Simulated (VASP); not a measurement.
A run of VASP 6.6.1 is set up as follows.

File INCAR:

```
SYSTEM = ZrC
  PREC = Accurate
  ENCUT = 600
  EDIFF = 1E-7
  ISMEAR = 0
  SIGMA = 0.1
  LREAL = .False.
  LASPH = .True.
  NELM = 120
  ALGO = Normal
  ISIF = 3
  LWAVE = .False.
  LCHARG = .False.
  GGA = PE
  IBRION = 2
  NSW = 90
  EDIFFG = -0.04
  GGA_COMPAT = .False.
  NELMIN = 4
```

File KPOINTS:

```
Automatic mesh
0
Gamma
  6 6 4
  0 0 0
```

File POSCAR:

```
ZrC
1.0
    2.8933611600      0.0000000000      0.0000000000
    0.0000000000      2.8933611600      0.0000000000
    0.0000000000      0.0000000000      3.7673676200
Zr C
1 1
Direct
    0.5000000000      0.5000000000      0.0410524000
    0.0000000000      0.0000000000      0.5374312000
```

Potentials or basis: VASP PAW PBE potentials, release 64 (Zr_sv, C).

Run with:

```bash
$ cat potpaw_PBE.64/Zr_sv/POTCAR potpaw_PBE.64/C/POTCAR > POTCAR
$ mpirun -np 1 vasp_std > vasp.out
```

Task: What does it give for the relaxed volume?

Result: 12.48 Å³/atom.

Task: Predict the space group after relaxing (to 0.1 Å).

Result: P4/mmm (No. 123).

Step by step:
| step | energy change (eV) | largest force (eV/Å) | pressure (GPa) | volume (Å³) |
| --- | --- | --- | --- | --- |
| 1 | 0.0000 | 0.0193 | -24.31 | 31.54 |
| 2 | -0.9062 | 0.0431 | 39.43 | 21.40 |
| 3 | -1.2651 | 0.0884 | 7.30 | 24.10 |
| 4 | -1.2671 | 0.0847 | 2.85 | 24.61 |
| 5 | -1.2687 | 0.0853 | 4.33 | 24.43 |
| 6 | -1.2832 | 0.0230 | -2.64 | 25.33 |
| 7 | -1.2910 | 0.0438 | -0.18 | 24.99 |
| 8 | -1.2910 | 0.0445 | -0.10 | 24.98 |
| 9 | -1.2912 | 0.0226 | 0.11 | 24.95 |

Caveat: the k points lie up to 0.51 Å⁻¹ apart in the final cell, too coarse for converged energies and pressures of a metal; the volume moved by over 15 % at a fixed basis, so the end points are rough.

Run time: the PBE cell relaxation behind this (2 atoms in its input) took 59 s on one MPI rank of Intel Xeon 8481C. The host was shared with other jobs.
